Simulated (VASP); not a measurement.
NaC8, 9 atoms in the cell. The typed cell holds 9 atoms: a = 4.508 Å, b = 4.978 Å, c = 4.978 Å, α = 120.01°, β = 89.60°, γ = 90.17°. 

```yaml
Program: VASP 6.6.1
Task: single point
Functional: PBE
Dispersion: D3(BJ)
Potentials_or_basis: VASP PAW PBE potentials, release 64 (Na_pv, C)
Cutoff: 520 eV
k_mesh: 6 × 6 × 6
Occupations: gaussian, width 0.2 eV
Spin: no spin polarisation
Dipole_correction: no
Further_INCAR_settings: ALGO = Normal; EDIFF = 1e-06; NBANDS = 30
```

Potentials or basis: VASP PAW PBE potentials, release 64 (Na_pv, C).

Run with:

```bash
$ cat potpaw_PBE.64/Na_pv/POTCAR potpaw_PBE.64/C/POTCAR > POTCAR
$ mpirun -np 1 vasp_std > vasp.out
```

Hardware: 1 thread of Intel Xeon 8481C (shared host).

Question: How long does it take, and how much memory?

Answer: It took 9.6 min on 1 thread of Intel Xeon 8481C, with other jobs on the host, peak memory 0.39 GiB. Counts: scf iterations 13, k points 112.
